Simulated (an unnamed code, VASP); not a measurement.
# MgZn4O in VASP and in the unnamed code

```
Mg Zn O
1.0
     0.00000    3.72485    3.72485
     3.72485    0.00000    3.72485
     3.72485    3.72485    0.00000
Mg Zn O
1 4 1
Direct
  0.50000 0.50000 0.50000
  0.12097 0.12097 0.12097
  0.12097 0.12097 0.63710
  0.12097 0.63710 0.12097
  0.63710 0.12097 0.12097
  0.25000 0.25000 0.25000
```

Alike in both runs: task relaxation of cell and atoms; functional PBE; k mesh 4 × 4 × 4; occupations gaussian, width 0.2 eV; no spin polarisation.

|  | VASP | unnamed code |
| --- | --- | --- |
| version | VASP 6.6.1 | unnamed code |
| potentials or method | VASP PAW PBE potentials, release 64 (Mg, Zn, O), cutoff 600 eV | scalar-relativistic, plane waves, PAW |
| valence electrons in the cell | 56 | 64 |

|  | VASP | unnamed code | unnamed code less VASP |
| --- | --- | --- | --- |
| gap on the k mesh at the Fermi level, each at its own relaxed structure (eV) | none | none | - |
| relaxed volume (Å³/atom) | 22.05 | 21.68 | -0.369 |
| relaxed cell length with the largest relative difference (Å) | 5.719 | 5.687 | -0.0321 |

A gap of «none» marks a metal or a gap that the smearing closes. VASP's potentials hold 56 valence electrons a cell and the unnamed code's 64, so a difference there can come from the potentials and not from the codes.

The k mesh is coarse, so the values compare programs but aren't converged. Noted on VASP's run: the volume moved by over 15 %.

Cost of the runs:

- unnamed code: 67 s of wall time on 1 thread of an Intel Xeon at 2.5 GHz (Skylake/Cascade Lake), started by `dft run input.yaml --threads 1 --pin off --max-ram 2560MiB --backend cpu --events-out ev --progress --plain --runs-dir out`.

Each time is that of a single run on a shared host, so it is rough. The unnamed code's time covers its whole relaxation, of 8 steps. The unnamed code was a development build. These times show the scale of the cost.
